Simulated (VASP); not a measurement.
## VCrC2: single point with PBE

The system is VCrC2.

```xyz
4
Lattice="1.4606 0.8433 4.7394 -1.4606 0.8433 4.7394 0.0000 -1.6866 4.7394" Properties=species:S:1:pos:R:3 pbc="T T T"
Cr    0.0000    0.0000    7.1091
V     0.0000    0.0000    0.0000
C     0.0000    0.0000    3.5369
C     0.0000    0.0000   10.6813
```

```yaml
Program: VASP 6.6.1
Task: single point
Functional: PBE
Potentials_or_basis: VASP PAW PBE potentials, release 64 (Cr_pv, V_sv, C)
Cutoff: 520 eV
k_mesh: 9 × 9 × 9
Occupations: fermi-dirac, width 0.05 eV
Spin: collinear spin, ferromagnetic start
Starting_moments: "[6.0, 4.0, 0.0, 0.0] μB"
Fixed_moment: 10 μB
```

* Pressure: 111.7 GPa
* Largest force: 0.316 eV/Å
* Net moment: 10.00 μB per cell
* Site moments: Cr +3.78; V +3.04; C +0.85 μB
* Valence electrons inside the program's atomic spheres: Cr 11.17; V 12.05; C 2.44

Forces in eV/Å, atoms in the order of the input:
```
Cr   0.000  0.000  0.000
V    0.000  0.000  0.000
C    0.000  0.000 -0.316
C    0.000  0.000  0.316
```

Stress tensor (GPa, compression positive):
```
109.51   0.00   0.00
  0.00 109.51   0.00
  0.00   0.00 116.10
```

Wall time 7.4 min on 1 thread of Intel(R) Xeon(R) Platinum 8259CL CPU @ 2.50GHz (Skylake/Cascade Lake), with other jobs on the host, peak memory 0.37 GiB.

Caveat: the stress differs along the axes, from 110 to 116 GPa; the total moment is fixed, so each spin has its own Fermi level and the state may be an excited one.
